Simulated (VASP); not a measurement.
# Fe (Im-3m) in VASP: notebook

The runs below take Fe through single point, with PBE.

Program: VASP 6.6.1. These are calculated values, not measurements. Logs are shortened: lines on timing, memory, paths and dates and some standing lists are left out, and cuts for length are marked.

## Step 1: The cell of the first run

Symmetry: Im-3m, No. 229, cubic system. The conventional cell has a = 2.192 Å, b = 2.192 Å, c = 2.192 Å, α = 90.00°, β = 90.00°, γ = 90.00°. Fe (site symmetry m-3m) has 14 Fe at 1.90 to 2.19 Å within 2.5 Å.

## Step 2: Single point, PBE (volume scaled by 0.5)

INCAR reads:

```
PREC = Accurate ; ENCUT = 520
EDIFF = 1E-7 ; ISMEAR = -1
SIGMA = 0.1 ; LREAL = False
LASPH = True ; NELM = 100
ALGO = Normal ; ISIF = 2
LWAVE = False ; LCHARG = False
GGA = PE ; NBANDS = 10
```

KPOINTS reads:

```
Automatic mesh
0
Gamma
  21 21 21
```

POSCAR reads:

```
Fe
1.0
   -1.0960524930      1.0960524930      1.0960524930
    1.0960524930     -1.0960524930      1.0960524930
    1.0960524930      1.0960524930     -1.0960524930
Fe
1
Direct
    0.0000000000      0.0000000000      0.0000000000
```

Potentials or basis: VASP PAW PBE potentials, release 64 (Fe).

On the command line:

```sh
cat potpaw_PBE.64/Fe/POTCAR > POTCAR
mpirun -np 1 vasp_std > vasp.out
```

OUTCAR:

```text
PREC = Accurate
   ENCUT = 520
   EDIFF = 1E-7
   ISMEAR = -1
   LREAL = False
   LASPH = True
   NELM = 100
   ISIF = 2
   GGA = PE

 ion  position               nearest neighbor table
   1  0.000  0.000  0.000-

  LATTYP: Found a body centered cubic cell.
 ALAT       =     2.1921049860

  Lattice vectors:

 A1 = (  -1.0960524930,   1.0960524930,   1.0960524930)
 A2 = (   1.0960524930,  -1.0960524930,   1.0960524930)
 A3 = (   1.0960524930,   1.0960524930,  -1.0960524930)

Analysis of symmetry for initial positions (statically):
=====================================================================
 Subroutine PRICEL returns:
 Original cell was already a primitive cell.

 Routine SETGRP: Setting up the symmetry group for a
 body centered cubic supercell.

 Subroutine GETGRP returns: Found 48 space group operations
 (whereof 48 operations were pure point group operations)
 out of a pool of 48 trial point group operations.

The static configuration has the point symmetry O_h .

Analysis of symmetry for dynamics (positions and initial velocities):
=====================================================================
 Subroutine PRICEL returns:
 Original cell was already a primitive cell.

 Routine SETGRP: Setting up the symmetry group for a
 body centered cubic supercell.

 Subroutine GETGRP returns: Found 48 space group operations
 (whereof 48 operations were pure point group operations)
 out of a pool of 48 trial point group operations.

The dynamic configuration has the point symmetry O_h .

 Subroutine INISYM returns: Found 48 space group operations
 (whereof 48 operations are pure point group operations),
 and found     1 'primitive' translations

----------------------------------------------------------------------------------------

                                     Primitive cell

  volume of cell :       5.2669

  direct lattice vectors                    reciprocal lattice vectors
    -1.096052493  1.096052493  1.096052493     0.000000000  0.456182531  0.456182531
     1.096052493 -1.096052493  1.096052493     0.456182531  0.000000000  0.456182531
     1.096052493  1.096052493 -1.096052493     0.456182531  0.456182531  0.000000000

  length of vectors
     1.898418606  1.898418606  1.898418606     0.645139522  0.645139522  0.645139522

  position of ions in fractional coordinates (direct lattice)
     0.000000000  0.000000000  0.000000000

  ion indices of the primitive-cell ions
   primitive index   ion index
                 1           1

----------------------------------------------------------------------------------------

 KPOINTS: Automatic mesh

Automatic generation of k-mesh.
 Grid dimensions read from file:
 generate k-points for:   21   21   21

 Generating k-lattice:

  Cartesian coordinates                     Fractional coordinates (reciprocal lattice)
     0.000000000  0.021722978  0.021722978     0.047619048  0.000000000  0.000000000
     0.021722978  0.000000000  0.021722978     0.000000000  0.047619048  0.000000000
     0.021722978  0.021722978  0.000000000     0.000000000  0.000000000  0.047619048

  Length of vectors
     0.030720930  0.030720930  0.030720930

  Shift w.r.t. Gamma in fractional coordinates (k-lattice)
     0.000000000  0.000000000  0.000000000

 Subroutine IBZKPT returns following result:
 ===========================================

 Found    286 irreducible k-points:

 Following reciprocal coordinates:
            Coordinates               Weight
  0.000000  0.000000  0.000000      1.000000
  0.047619  0.000000  0.000000     12.000000
  0.095238  0.000000  0.000000     12.000000
  0.142857  0.000000  0.000000     12.000000
  0.190476  0.000000  0.000000     12.000000
  0.238095  0.000000  0.000000     12.000000
[... 16 lines left out ...]
  0.142857  0.095238 -0.000000     48.000000
  0.190476  0.095238  0.000000     48.000000
 [... further k-points ...]
   k-points           NKPTS =    286   k-points in BZ     NKDIM =    286   number of bands    NBANDS=     10
   number of dos      NEDOS =    301   number of ions     NIONS =      1
   total plane-waves  NPLWV =   2744
   dimension x,y,z NGX =    14 NGY =   14 NGZ =   14
   dimension x,y,z NGXF=    28 NGYF=   28 NGZF=   28
   ions per type =               1
   NGX,Y,Z   is equivalent  to a cutoff of  12.26, 12.26, 12.26 a.u.
   NGXF,Y,Z  is equivalent  to a cutoff of  24.52, 24.52, 24.52 a.u.
 SYSTEM =  unknown system
   PREC   = accura    normal or accurate (medium, high low for compatibility)
   ISTART =      0    job   : 0-new  1-cont  2-samecut
   ICHARG =      2    charge: 1-file 2-atom 10-const
   ISPIN  =      1    spin polarized calculation?
   LNONCOLLINEAR =      F non collinear calculations
   LSORBIT =      F    spin-orbit coupling
   LASPH  =      T    aspherical Exc in radial PAW
   ENCUT  =  520.0 eV  38.22 Ry    6.18 a.u.   3.53  3.53  3.53*2*pi/ulx,y,z
   NELM   =    100;   NELMIN=  2; NELMDL= -5     # of ELM steps
   EDIFF  = 0.1E-06   stopping-criterion for ELM
   LREAL  =      F    real-space projection
   EDIFFG = 0.1E-05   stopping-criterion for IOM
   NSW    =      0    number of steps for IOM
   IBRION =     -1    ionic relax: 0-MD 1-quasi-New 2-CG
   NFREE  =      0    steps in history (QN), initial steepest desc. (CG)
   ISIF   =      2    stress and relaxation
   ISYM   =      2    0-nonsym 1-usesym 2-fastsym
   POTIM  = 0.5000    time-step for ionic-motion
   TEBEG  =    0.0;   TEEND  =   0.0 temperature during run
   PSTRESS=    0.0 pullay stress
   NELECT =       8.0000    total number of electrons
   NUPDOWN=      -1.0000    fix difference up-down
   EMIN   =  10.00;   EMAX   =-10.00  energy-range for DOS
   EFERMI =   0.00;   METHOD = LEGACY
   ISMEAR =    -1;   SIGMA  =   0.10  broadening in eV -4-tet -1-fermi 0-gaus
   EFERMI_NEDOS =   21; number of points for ismear=-14 and -15
   IALGO  =     38    algorithm
   IMIX   =      4    mixing-type and parameters
     AMIX     =   0.40;   BMIX     =  1.00
     AMIX_MAG =   1.60;   BMIX_MAG =  1.00
  volume/ion in A,a.u.               =       5.27        35.54
  Fermi-wavevector in a.u.,A,eV,Ry     =   1.881858  3.556196 48.183521  3.541389
  Thomas-Fermi vector in A             =   2.925144
   LORBIT       =      0    0 simple, 1 ext, 2 COOP (PROOUT), +10 PAW based schemes
   GGA     = PE    functional components
[... 5 lines left out ...]
 non-spin polarized calculation
  energy-cutoff  :      520.00
  volume of cell :        5.27
 maximum number of plane-waves:       150
 NGX is ok and might be reduce to    14
   NGX =  7   NGY =  7   NGZ =  7

 number of electron       8.0000009 magnetization

 Free energy of the ion-electron system (eV)
  ---------------------------------------------------
  ext. energy  EPLUGINS =         0.00000000
  ---------------------------------------------------
  free energy    TOTEN  =        -0.30506909 eV

  energy without entropy =       -0.26681074  energy(sigma->0) =       -0.28593992

 E-fermi :  17.7598     XC(G=0): -18.0528

 val. band max:       17.7452846861   @ k =   0.3333   0.1905   0.0476
 cond. band min:      17.7629879788   @ k =   0.2381   0.1905   0.0952
 fundamental gap:      0.0177032927
 Fermi energy:        17.7597560592

 k-point     1 :       0.0000    0.0000    0.0000
  band No.  band energies     occupation
      1       5.4845      2.00000
      2      13.0355      2.00000
      3      13.0355      2.00000
      4      13.0355      2.00000
      5      17.3767      1.95752
      6      17.3767      1.95752
      7      50.3351      0.00000
      8      50.3351      0.00000
      9      50.3351      0.00000
     10      63.5571      0.00000

 k-point     2 :       0.0476    0.0000    0.0000
  band No.  band energies     occupation
      1       5.6737      2.00000
      2      12.9428      2.00000
      3      13.0240      2.00000
      4      13.1921      2.00000
      5      17.2629      1.98619
      6      17.3840      1.95438
      7      50.1359      0.00000
      8      50.3379      0.00000
      9      50.5284      0.00000
     10      62.8873      0.00000

 k-point     3 :       0.0952    0.0000    0.0000
  band No.  band energies     occupation
      1       6.2117      2.00000
      2      12.6776      2.00000
      3      12.9770      2.00000
      4      13.6532      2.00000
      5      16.9862      1.99913
      6      17.4085      1.94206
      7      49.5412      0.00000
      8      50.2625      0.00000
      9      51.0824      0.00000
     10      61.8830      0.00000

 k-point     4 :       0.1429    0.0000    0.0000
  band No.  band energies     occupation
      1       6.9931      2.00000
      2      12.2752      2.00000
      3      12.8908      2.00000
      4      14.3937      2.00000
      5      16.7086      1.99995
      6      17.4571      1.90752
      7      48.5543      0.00000
      8      49.8990      0.00000
      9      51.9241      0.00000
     10      61.3521      0.00000

 k-point     5 :       0.1905    0.0000    0.0000
  band No.  band energies     occupation
      1       7.7801      2.00000
      2      11.7844      2.00000
      3      12.8983      2.00000
      4      15.3707      2.00000
      5      16.5883      1.99998
      6      17.5373      1.80486
      7      47.1864      0.00000
      8      49.0835      0.00000
      9      52.9469      0.00000
     10      61.6102      0.00000

 k-point     6 :       0.2381    0.0000    0.0000
  band No.  band energies     occupation
      1       8.1810      2.00000
      2      11.2577      2.00000
      3      13.3683      2.00000
      4      16.5234      1.99999
      5      16.6743      1.99996
      6      17.6532      1.48760
      7      45.4773      0.00000
      8      47.8789      0.00000
      9      54.0292      0.00000
     10      61.0149      0.00000

 k-point     7 :       0.2857    0.0000    0.0000
  band No.  band energies     occupation
      1       8.0157      2.00000
      2      10.7440      2.00000
      3      14.5068      2.00000
      4      16.9238      1.99953
      5      17.7716      0.94099
      6      17.8014      0.79480
      7      43.5142      0.00000
      8      46.5025      0.00000
      9      55.0558      0.00000
     10      59.2561      0.00000

 k-point     8 :       0.3333    0.0000    0.0000
  band No.  band energies     occupation
      1       7.5400      2.00000
      2      10.2852      2.00000
      3      16.0103      2.00000
      4      17.3142      1.97703
      5      17.9690      0.21961
      6      19.0135      0.00001
      7      41.4324      0.00000
      8      45.1673      0.00000
      9      55.9395      0.00000
     10      57.5544      0.00000

 k-point     9 :       0.3810    0.0000    0.0000
  band No.  band energies     occupation
      1       7.0285      2.00000
      2       9.9138      2.00000
      3      17.1250      1.99650
      4      18.1337      0.04645
      5      18.1878      0.02729
      6      20.1271      0.00000
      7      39.4228      0.00000
      8      44.0329      0.00000
      9      56.0655      0.00000
     10      56.6244      0.00000
[... 118 lines left out ...]
 k-point    19 :       0.3810    0.0476   -0.0000
  band No.  band energies     occupation
      1       6.9344      2.00000
      2       9.8048      2.00000
      3      17.0116      1.99887
      4      17.7760      0.91914
      5      18.9606      0.00001
      6      21.2731      0.00000
      7      38.5173      0.00000
      8      43.5614      0.00000
      9      54.6111      0.00000
     10      57.4393      0.00000

 k-point    20 :       0.4286    0.0476    0.0000
  band No.  band energies     occupation
      1       6.6214      2.00000
      2       9.6111      2.00000
      3      17.4640      1.90125
      4      17.8854      0.44303
      5      19.7211      0.00000
      6      22.1459      0.00000
      7      37.1230      0.00000
      8      42.9457      0.00000
      9      53.8843      0.00000
     10      57.6745      0.00000

 k-point    21 :       0.4762    0.0476    0.0000
  band No.  band energies     occupation
      1       6.5124      2.00000
      2       9.5453      2.00000
      3      17.6424      1.52775
      4      17.8671      0.50939
      5      20.0366      0.00000
      6      22.4854      0.00000
      7      36.5947      0.00000
      8      42.7340      0.00000
      9      53.6145      0.00000
     10      57.7652      0.00000

 k-point    22 :       0.0952    0.0952    0.0000
  band No.  band energies     occupation
      1       7.4482      2.00000
      2      12.2652      2.00000
      3      12.4362      2.00000
      4      15.0066      2.00000
      5      16.4549      2.00000
      6      17.6268      1.58149
      7      48.0566      0.00000
      8      49.7693      0.00000
      9      52.0745      0.00000
     10      61.3169      0.00000

 k-point    23 :       0.1429    0.0952   -0.0000
  band No.  band energies     occupation
      1       8.2347      2.00000
      2      11.8315      2.00000
      3      12.2378      2.00000
      4      16.0978      2.00000
      5      16.2993      2.00000
      6      17.8192      0.71106
      7      46.8902      0.00000
      8      48.7521      0.00000
      9      52.9712      0.00000
     10      61.0206      0.00000

 k-point    24 :       0.1905    0.0952    0.0000
  band No.  band energies     occupation
      1       8.6765      2.00000
      2      11.2967      2.00000
      3      12.4993      2.00000
      4      16.3261      2.00000
      5      17.3702      1.96015
      6      18.0780      0.07966
      7      45.3700      0.00000
      8      47.4358      0.00000
      9      53.9626      0.00000
     10      59.4532      0.00000

 [... further k-points ...]
[... 5 lines left out ...]
  --------------------------------------------------------------------------------------
  -------------------------------------------------------------------------------------
  Total       27.7875768     27.7875768     27.7875768      0.0000000      0.0000000      0.0000000
  in kB     8452.9286671   8452.9286671   8452.9286671      0.0000000      0.0000000      0.0000000
  external PRESSURE =    8452.9286671 kB  Pullay stress =       0.0000000 kB

 VOLUME and BASIS-vectors are now :
 -----------------------------------------------------------------------------
  energy-cutoff  :      520.00
  volume of cell :        5.27
      direct lattice vectors                 reciprocal lattice vectors
    -1.096052493  1.096052493  1.096052493     0.000000000  0.456182531  0.456182531
     1.096052493 -1.096052493  1.096052493     0.456182531  0.000000000  0.456182531
     1.096052493  1.096052493 -1.096052493     0.456182531  0.456182531  0.000000000

 POSITION                                       TOTAL-FORCE (eV/Angst)
 -----------------------------------------------------------------------------------
      0.00000      0.00000      0.00000        -0.000000      0.000000      0.000000
 -----------------------------------------------------------------------------------
    total drift:                               -0.000000     -0.000000      0.000000

  FREE ENERGIE OF THE ION-ELECTRON SYSTEM (eV)
  ---------------------------------------------------
  free  energy   TOTEN  =        -0.3050690946 eV

  energy  without entropy=       -0.2668107447  energy(sigma->0) =       -0.28593992
```

Wall time 12 s (1 thread of AMD EPYC 7R43 (Zen 3), shared host); peak memory 0.09 GiB.

The run converged, but its numbers aren't listed here, since they failed a check.

Caveat: the run has no spin polarisation.

## Step 3: Single point, PBE (volume scaled by 0.58)

INCAR reads:

```
  PREC = Accurate
  ENCUT = 520
  EDIFF = 1E-6
  ISMEAR = -1
  SIGMA = 0.1
  LREAL = False
  LASPH = True
  NELM = 100
  ALGO = Normal
  ISIF = 2
  LWAVE = False
  LCHARG = False
  GGA = PE
  NBANDS = 10
```

KPOINTS reads:

```
regular mesh
0
Gamma
  21 21 21
```

POSCAR reads:

```
Fe
1.0
   -1.1516416169      1.1516416169      1.1516416169
    1.1516416169     -1.1516416169      1.1516416169
    1.1516416169      1.1516416169     -1.1516416169
Fe
1
Direct
    0.0000000000      0.0000000000      0.0000000000
```

Potentials or basis: VASP PAW PBE potentials, release 64 (Fe).

On the command line:

```sh
cat potpaw_PBE.64/Fe/POTCAR > POTCAR
mpirun -np 1 vasp_std > vasp.out
```

Wall time 13 s (1 thread of AMD EPYC 7R43 (Zen 3), shared host); peak memory 0.09 GiB.

Results (log left out):

```
Free energy            : -3.7215 eV
Pressure               : 487.1 GPa
Band gap on the k mesh : zero (band 4 reaches 16.95 eV, above the bottom of band 5 at 12.26 eV)
```

Levels at points of the mesh, in eV from the Fermi level:
| k point | band 1 | band 2 | band 3 | band 4 | band 5 | band 6 | band 7 | band 8 | band 9 |
| --- | --- | --- | --- | --- | --- | --- | --- | --- | --- |
| (0.00, 0.00, 0.00) | -11.90 | -3.85 | -3.85 | -3.85 | -0.25 | -0.25 | 31.10 | 31.10 | 31.10 |

Caveat: the run has no spin polarisation. Spin polarisation is off, so any magnetic state and its effect on volume and gap are missing.

(Continued in part 2 of 2.)
